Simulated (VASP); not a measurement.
**Li4NbO4: relaxation of cell and atoms with PBEsol**

Li4NbO4:

```
CELL_PARAMETERS angstrom
-3.86644 3.86644 1.66674
3.86644 -3.86644 1.66674
3.86644 3.86644 -1.66674
ATOMIC_POSITIONS crystal
Li 0.33637 0.15880 0.49517
Li 0.84120 0.33637 0.17756
Li 0.15880 0.66363 0.82244
Li 0.66363 0.84120 0.50483
Nb 0.00000 0.00000 0.00000
O 0.75729 0.07819 0.83548
O 0.92181 0.75729 0.67910
O 0.07819 0.24271 0.32090
O 0.24271 0.92181 0.16452
```

- Program: VASP 6.6.1
- Task: relaxation of cell and atoms
- Functional: PBEsol
- Potentials or basis: VASP PAW PBE potentials, release 64 (Li_sv, Nb_sv, O)
- Cutoff: 750 eV
- k mesh: 6 × 6 × 6
- Occupations: gaussian, width 0.1 eV
- Spin: no spin polarisation
- Dipole correction: no
- Further INCAR settings: ALGO = Normal; EDIFF = 1e-07; IBRION = 2; EDIFFG = -0.05; NSW = 100; ISIF = 3

```
Relaxed volume                        : 10.52 Å³/atom
Relaxed cell                          : a = 5.625 Å, b = 5.625 Å, c = 5.625 Å, α = 94.84°, β = 94.84°, γ = 146.22°
Space group after relaxing (to 0.1 Å) : I4/m (No. 87)
Energy gained by relaxing             : 12.7 meV/atom
Ionic steps                           : 7
Pressure after relaxing               : 0.0 GPa
Largest force after relaxing          : 0.045 eV/Å
Band gap on the k mesh                : zero (an odd number of electrons rules out a gap without spin polarisation)
```

Forces in eV/Å, atoms in the order of the input:
```
Li  -0.039 -0.022  0.000
Li  -0.022  0.039  0.000
Li   0.022 -0.039  0.000
Li   0.039  0.022  0.000
Nb   0.000  0.000  0.000
O    0.013  0.018  0.000
O    0.018 -0.013  0.000
O   -0.018  0.013  0.000
O   -0.013 -0.018  0.000
```

Stress tensor (GPa, compression positive):
```
 0.08  0.00  0.00
 0.00  0.08  0.00
 0.00  0.00 -0.10
```

Step by step:
| step | energy change (eV) | largest force (eV/Å) | pressure (GPa) | volume (Å³) |
| --- | --- | --- | --- | --- |
| 1 | 0.0000 | 0.8400 | -6.43 | 99.67 |
| 2 | 0.0797 | 1.8398 | 7.28 | 93.38 |
| 3 | -0.0962 | 0.1904 | -1.20 | 96.87 |
| 4 | -0.0962 | 0.2120 | -1.08 | 96.81 |
| 5 | -0.1104 | 0.0904 | -0.46 | 95.58 |
| 6 | -0.1137 | 0.0530 | 0.04 | 94.67 |
| 7 | -0.1143 | 0.0446 | 0.02 | 94.67 |

Final structure:
```
Li Nb O
1.0
    -3.80569    3.80569    1.63411
     3.80569   -3.80569    1.63411
     3.80569    3.80569   -1.63411
Li Nb O
4 1 4
Cartesian
  1.2077 2.5559 0.0000
  -1.2498 2.5980 1.6341
  5.0555 1.2077 0.0000
  2.5980 1.2498 1.6341
  0.0000 0.0000 0.0000
  0.6004 5.7724 0.0000
  1.9668 3.2053 1.6341
  1.8389 0.6004 0.0000
  3.2053 -1.9668 1.6341
```

Levels at points of the mesh, in eV from the Fermi level:
```tsv
k point	band 23	band 24	band 25	band 26	band 27	band 28
(0.00, 0.00, 0.00)	-1.63	-1.48	-1.48	3.09	3.09	3.46
(0.50, 0.00, 0.00)	-1.83	-1.80	2.06	2.11	3.64	4.49
(0.50, 0.50, 0.00)	-1.85	-1.77	-1.57	3.06	3.13	3.51
(0.50, 0.50, 0.50)	-1.95	-1.92	-1.31	3.06	3.12	3.12
```

Wall time 34 min on 1 thread of Oxide Virtual Turin-like Processor, on a shared host, peak memory 0.49 GiB.

Caveat: the PAW data sets were made with another functional, which shifts forces and pressure a little; an odd number of electrons without spin polarisation forces a metal; a magnetic or distorted state may lie lower; the relaxation stopped at a loose force limit of 0.05 eV/Å, so its end isn't a converged minimum.
